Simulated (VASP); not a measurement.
# Hf3ZrSe8 (P-3m1) in VASP: single point with PBE

Aim: the single point of Hf3ZrSe8 with PBE.

Everything below comes from runs of VASP 6.6.1. Logs are shortened: lines on timing, memory, paths and dates and some standing lists are left out, and cuts for length are marked.

## 1. The cell of the first run

It takes space group P-3m1 (No. 164, trigonal). The conventional cell has a = 3.779 Å, b = 3.779 Å, c = 28.016 Å, α = 90.00°, β = 90.00°, γ = 120.00°. Within 3.6 Å of Zr (site symmetry -3m) lie 6 Se at 2.70 Å. Hf (site symmetry -3m) has 6 Se at 2.69 Å within 3.5 Å. Within 3.5 Å of Hf (site symmetry 3m) lie 6 Se at 2.69 Å. Within 3.5 Å of Se (site symmetry 3m) lie 3 Hf at 2.69 Å. Within 3.5 Å of Se (site symmetry 3m) lie 3 Hf at 2.69 Å. Within 3.6 Å of Se (site symmetry 3m) lie 3 Zr at 2.70 Å. Within 3.5 Å of Se (site symmetry 3m) lie 3 Hf at 2.69 Å.

## 2. Single point, PBE

File INCAR:

```
SYSTEM = Hf3ZrSe8
  PREC = Accurate
  ENCUT = 520
  EDIFF = 1E-6
  ISMEAR = 0
  SIGMA = 0.1
  LREAL = .False.
  LASPH = .True.
  NELM = 100
  ALGO = Normal
  ISIF = 2
  LWAVE = .False.
  LCHARG = .False.
  GGA = PE
  NBANDS = 57
```

File KPOINTS:

```
regular mesh
0
Gamma
  6 6 1
  0 0 0
```

File POSCAR:

```
Hf3ZrSe8
1.0
    3.7792978000      0.0000000000      0.0000000000
   -1.8896489000      3.2729679000      0.0000000000
    0.0000000000      0.0000000000     28.0164578000
Zr Hf Se
1 3 8
Direct
    0.0000000000      0.0000000000      0.5000000000
    0.0000000000      0.0000000000      0.0000000000
    0.0000000000      0.0000000000      0.2507570000
    0.0000000000      0.0000000000      0.7492430000
    0.3333333000      0.6666667000      0.0561490000
    0.3333333000      0.6666667000      0.3069080000
    0.3333333000      0.6666667000      0.5568250000
    0.3333333000      0.6666667000      0.8053940000
    0.6666667000      0.3333333000      0.1946060000
    0.6666667000      0.3333333000      0.4431750000
    0.6666667000      0.3333333000      0.6930920000
    0.6666667000      0.3333333000      0.9438510000
```

Potentials or basis: VASP PAW PBE potentials, release 64 (Zr_sv, Hf_pv, Se).

Command:

```
$ cat potpaw_PBE.64/Zr_sv/POTCAR potpaw_PBE.64/Hf_pv/POTCAR potpaw_PBE.64/Se/POTCAR > POTCAR
$ mpirun -np 1 vasp_std > vasp.out
```

OUTCAR:

```text
SYSTEM = Hf3ZrSe8
   PREC = Accurate
   ENCUT = 520
   EDIFF = 1E-6
   ISMEAR = 0
   LREAL = .False.
   LASPH = .True.
   NELM = 100
   ISIF = 2
   GGA = PE

 ion  position               nearest neighbor table
   1  0.000  0.000  0.500-   7 2.70  10 2.70   7 2.70  10 2.70  10 2.70   7 2.70
   2  0.000  0.000  0.000-   5 2.69  12 2.69   5 2.69  12 2.69  12 2.69   5 2.69
   3  0.000  0.000  0.251-   6 2.69   9 2.69   6 2.69   9 2.69   9 2.69   6 2.69
   4  0.000  0.000  0.749-   8 2.69  11 2.69   8 2.69  11 2.69  11 2.69   8 2.69
   5  0.333  0.667  0.056-   2 2.69   2 2.69   2 2.69
   6  0.333  0.667  0.307-   3 2.69   3 2.69   3 2.69
   7  0.333  0.667  0.557-   1 2.70   1 2.70   1 2.70
   8  0.333  0.667  0.805-   4 2.69   4 2.69   4 2.69
   9  0.667  0.333  0.195-   3 2.69   3 2.69   3 2.69
  10  0.667  0.333  0.443-   1 2.70   1 2.70   1 2.70
  11  0.667  0.333  0.693-   4 2.69   4 2.69   4 2.69
  12  0.667  0.333  0.944-   2 2.69   2 2.69   2 2.69

  LATTYP: Found a hexagonal cell.
 ALAT       =     3.7792978000
 C/A-ratio  =     7.4131384407

  Lattice vectors:

 A1 = (   3.7792978000,   0.0000000000,   0.0000000000)
 A2 = (  -1.8896489000,   3.2729679000,   0.0000000000)
 A3 = (   0.0000000000,   0.0000000000,  28.0164578000)

Analysis of symmetry for initial positions (statically):
=====================================================================
 Subroutine PRICEL returns:
 Original cell was already a primitive cell.

 Routine SETGRP: Setting up the symmetry group for a
 hexagonal supercell.

 Subroutine GETGRP returns: Found 12 space group operations
 (whereof 12 operations were pure point group operations)
 out of a pool of 24 trial point group operations.

The static configuration has the point symmetry D_3d.

Analysis of symmetry for dynamics (positions and initial velocities):
=====================================================================
 Subroutine PRICEL returns:
 Original cell was already a primitive cell.

 Routine SETGRP: Setting up the symmetry group for a
 hexagonal supercell.

 Subroutine GETGRP returns: Found 12 space group operations
 (whereof 12 operations were pure point group operations)
 out of a pool of 24 trial point group operations.

The dynamic configuration has the point symmetry D_3d.

 Subroutine INISYM returns: Found 12 space group operations
 (whereof 12 operations are pure point group operations),
 and found     1 'primitive' translations

----------------------------------------------------------------------------------------

                                     Primitive cell

  volume of cell :     346.5501

  direct lattice vectors                    reciprocal lattice vectors
     3.779297800  0.000000000  0.000000000     0.264599418  0.152766546  0.000000000
    -1.889648900  3.272967900  0.000000000     0.000000000  0.305533091  0.000000000
     0.000000000  0.000000000 28.016457800     0.000000000  0.000000000  0.035693306

  length of vectors
     3.779297800  3.779297797 28.016457800     0.305533091  0.305533091  0.035693306

  position of ions in fractional coordinates (direct lattice)
     0.000000000  0.000000000  0.500000000
     0.000000000  0.000000000  0.000000000
     0.000000000  0.000000000  0.250757000
     0.000000000  0.000000000  0.749243000
     0.333333300  0.666666700  0.056149000
     0.333333300  0.666666700  0.306908000
     0.333333300  0.666666700  0.556825000
     0.333333300  0.666666700  0.805394000
     0.666666700  0.333333300  0.194606000
     0.666666700  0.333333300  0.443175000
     0.666666700  0.333333300  0.693092000
     0.666666700  0.333333300  0.943851000

  ion indices of the primitive-cell ions
   primitive index   ion index
                 1           1
                 2           2
                 3           3
                 4           4
                 5           5
                 6           6
                 7           7
                 8           8
                 9           9
                10          10
                11          11
                12          12

----------------------------------------------------------------------------------------

 KPOINTS: regular mesh

Automatic generation of k-mesh.
 Grid dimensions read from file:
 generate k-points for:    6    6    1

 Generating k-lattice:

  Cartesian coordinates                     Fractional coordinates (reciprocal lattice)
     0.044099903  0.025461091  0.000000000     0.166666667  0.000000000  0.000000000
     0.000000000  0.050922182  0.000000000     0.000000000  0.166666667  0.000000000
     0.000000000  0.000000000  0.035693306     0.000000000  0.000000000  1.000000000

  Length of vectors
     0.050922182  0.050922182  0.035693306

  Shift w.r.t. Gamma in fractional coordinates (k-lattice)
     0.000000000  0.000000000  0.000000000

 Subroutine IBZKPT returns following result:
 ===========================================

 Found      7 irreducible k-points:

 Following reciprocal coordinates:
            Coordinates               Weight
  0.000000  0.000000  0.000000      1.000000
  0.166667 -0.000000  0.000000      6.000000
  0.333333  0.000000  0.000000      6.000000
  0.500000 -0.000000  0.000000      3.000000
  0.166667  0.166667  0.000000      6.000000
  0.333333  0.166667  0.000000     12.000000
  0.333333  0.333333  0.000000      2.000000
   k-points           NKPTS =      7   k-points in BZ     NKDIM =      7   number of bands    NBANDS=     57
   number of dos      NEDOS =    301   number of ions     NIONS =     12
   total plane-waves  NPLWV = 164640
   dimension x,y,z NGX =    28 NGY =   28 NGZ =  210
   dimension x,y,z NGXF=    56 NGYF=   56 NGZF=  420
   ions per type =               1   3   8
   NGX,Y,Z   is equivalent  to a cutoff of  12.32, 12.32, 12.46 a.u.
   NGXF,Y,Z  is equivalent  to a cutoff of  24.63, 24.63, 24.92 a.u.
 SYSTEM =  Hf3ZrSe8
   PREC   = accura    normal or accurate (medium, high low for compatibility)
   ISTART =      0    job   : 0-new  1-cont  2-samecut
   ICHARG =      2    charge: 1-file 2-atom 10-const
   ISPIN  =      1    spin polarized calculation?
   LNONCOLLINEAR =      F non collinear calculations
   LSORBIT =      F    spin-orbit coupling
   LASPH  =      T    aspherical Exc in radial PAW
   ENCUT  =  520.0 eV  38.22 Ry    6.18 a.u.   7.03  7.03 52.09*2*pi/ulx,y,z
   NELM   =    100;   NELMIN=  2; NELMDL= -5     # of ELM steps
   EDIFF  = 0.1E-05   stopping-criterion for ELM
   LREAL  =      F    real-space projection
   EDIFFG = 0.1E-04   stopping-criterion for IOM
   NSW    =      0    number of steps for IOM
   IBRION =     -1    ionic relax: 0-MD 1-quasi-New 2-CG
   NFREE  =      0    steps in history (QN), initial steepest desc. (CG)
   ISIF   =      2    stress and relaxation
   ISYM   =      2    0-nonsym 1-usesym 2-fastsym
   POTIM  = 0.5000    time-step for ionic-motion
   TEBEG  =    0.0;   TEEND  =   0.0 temperature during run
   PSTRESS=    0.0 pullay stress
   NELECT =      90.0000    total number of electrons
   NUPDOWN=      -1.0000    fix difference up-down
   EMIN   =  10.00;   EMAX   =-10.00  energy-range for DOS
   EFERMI =   0.00;   METHOD = LEGACY
   ISMEAR =     0;   SIGMA  =   0.10  broadening in eV -4-tet -1-fermi 0-gaus
   EFERMI_NEDOS =   21; number of points for ismear=-14 and -15
   IALGO  =     38    algorithm
   IMIX   =      4    mixing-type and parameters
     AMIX     =   0.40;   BMIX     =  1.00
     AMIX_MAG =   1.60;   BMIX_MAG =  1.00
  volume/ion in A,a.u.               =      28.88       194.89
  Fermi-wavevector in a.u.,A,eV,Ry     =   1.044480  1.973782 14.843131  1.090939
  Thomas-Fermi vector in A             =   2.179235
   LORBIT       =      0    0 simple, 1 ext, 2 COOP (PROOUT), +10 PAW based schemes
   GGA     = PE    functional components
   LHFCALC =     F    Hartree Fock is set to
   AEXX    =    0.0000 exact exchange contribution
   IVDW    =     0    specifies the selected vdW correction
   LEPSILON=     F    determine dielectric tensor
   LRPA    =     F    only Hartree local field effects (RPA)
 non-spin polarized calculation
 Gauss-broadening in eV      SIGMA  =   0.10
  energy-cutoff  :      520.00
  volume of cell :      346.55
 maximum number of plane-waves:      9363
   NGX = 15   NGY = 15   NGZ =105

 number of electron      90.0000000 magnetization

 Free energy of the ion-electron system (eV)
  ---------------------------------------------------
  ext. energy  EPLUGINS =         0.00000000
  ---------------------------------------------------
  free energy    TOTEN  =       -82.47372675 eV

  energy without entropy =      -82.47359746  energy(sigma->0) =      -82.47366211

 E-fermi :   2.4911     XC(G=0):  -8.7481

 val. band max:        2.2848249575   @ k =   0.0000   0.0000   0.0000
 cond. band min:       2.6986182840   @ k =   0.5000  -0.0000   0.0000
 fundamental gap:      0.4137933266
 Fermi energy:         2.4910834905

 k-point     1 :       0.0000    0.0000    0.0000
  band No.  band energies     occupation
      1     -47.2023      2.00000
      2     -29.0650      2.00000
      3     -29.0638      2.00000
      4     -29.0638      2.00000
      5     -28.9968      2.00000
      6     -28.9968      2.00000
[... 49 lines left out ...]
     56       4.1888      0.00000
     57       4.2560      0.00000

 k-point     2 :       0.1667   -0.0000    0.0000
  band No.  band energies     occupation
      1     -47.1992      2.00000
      2     -29.0589      2.00000
      3     -29.0577      2.00000
      4     -29.0577      2.00000
      5     -29.0268      2.00000
      6     -29.0256      2.00000
[... 49 lines left out ...]
     56       4.8497      0.00000
     57       4.9956      0.00000
[... 238 lines left out ...]
     56       5.4900      0.00000
     57       5.4930      0.00000

 k-point     7 :       0.3333    0.3333    0.0000
  band No.  band energies     occupation
      1     -47.1883      2.00000
      2     -29.0790      2.00000
      3     -29.0790      2.00000
      4     -29.0778      2.00000
      5     -29.0778      2.00000
      6     -29.0778      2.00000
[... 49 lines left out ...]
     56       5.1789      0.00000
     57       5.1789      0.00000

------------------------ aborting loop because EDIFF is reached ----------------------------------------

  FORCE on cell =-STRESS in cart. coord.  units (eV):
  Direction    XX          YY          ZZ          XY          YZ          ZX
  --------------------------------------------------------------------------------------
  -------------------------------------------------------------------------------------
  Total       -0.0103787     -0.0103787     -0.5556383     -0.0000000     -0.0000000      0.0000000
  in kB       -0.0479832     -0.0479832     -2.5688379     -0.0000000     -0.0000000      0.0000000
  external PRESSURE =      -0.8882681 kB  Pullay stress =       0.0000000 kB

 VOLUME and BASIS-vectors are now :
 -----------------------------------------------------------------------------
  energy-cutoff  :      520.00
  volume of cell :      346.55
      direct lattice vectors                 reciprocal lattice vectors
     3.779297800  0.000000000  0.000000000     0.264599418  0.152766546  0.000000000
    -1.889648900  3.272967900  0.000000000     0.000000000  0.305533091  0.000000000
     0.000000000  0.000000000 28.016457800     0.000000000  0.000000000  0.035693306

 POSITION                                       TOTAL-FORCE (eV/Angst)
 -----------------------------------------------------------------------------------
      0.00000      0.00000     14.00823         0.000000      0.000000     -0.000000
      0.00000      0.00000      0.00000         0.000000      0.000000     -0.000000
      0.00000      0.00000      7.02532         0.000000      0.000000      0.000420
      0.00000      0.00000     20.99113         0.000000      0.000000     -0.000420
     -0.00000      2.18198      1.57310        -0.000000      0.000000     -0.058346
     -0.00000      2.18198      8.59848        -0.000000      0.000000     -0.057993
     -0.00000      2.18198     15.60026        -0.000000      0.000000     -0.002376
     -0.00000      2.18198     22.56429         0.000000     -0.000000     -0.058515
      1.88965      1.09099      5.45217        -0.000000      0.000000      0.058515
      1.88965      1.09099     12.41619         0.000000      0.000000      0.002376
      1.88965      1.09099     19.41798        -0.000000     -0.000000      0.057993
      1.88965      1.09099     26.44336         0.000000      0.000000      0.058346
 -----------------------------------------------------------------------------------
    total drift:                                0.000000      0.000000      0.000000

  FREE ENERGIE OF THE ION-ELECTRON SYSTEM (eV)
  ---------------------------------------------------
  free  energy   TOTEN  =       -82.4737267526 eV

  energy  without entropy=      -82.4735974623  energy(sigma->0) =      -82.47366211
```

It took 2.9 min on 1 thread of Intel Xeon Platinum 8375C at 2.90GHz (Ice Lake), shared host; peak memory 0.49 GiB.

Results:

```yaml
Free_energy: -82.4737 eV
Pressure: -0.1 GPa
Largest_force: 0.059 eV/Å
Band_gap_on_the_k_mesh: 0.41 eV (least direct gap 1.10 eV)
```

Forces in eV/Å, atoms in the order of the input:
```
Zr   0.000  0.000  0.000
Hf   0.000  0.000  0.000
Hf   0.000  0.000  0.000
Hf   0.000  0.000  0.000
Se   0.000  0.000 -0.058
Se   0.000  0.000 -0.058
Se   0.000  0.000 -0.002
Se   0.000  0.000 -0.059
Se   0.000  0.000  0.059
Se   0.000  0.000  0.002
Se   0.000  0.000  0.058
Se   0.000  0.000  0.058
```

Caveat: spin-orbit coupling is left out, which moves the levels of the heavy elements; an odd mesh through Γ misses points on the zone boundary, where band edges can lie; this functional lacks dispersion, which binds the layers, so the pressure and a relaxed spacing across them are unreliable.
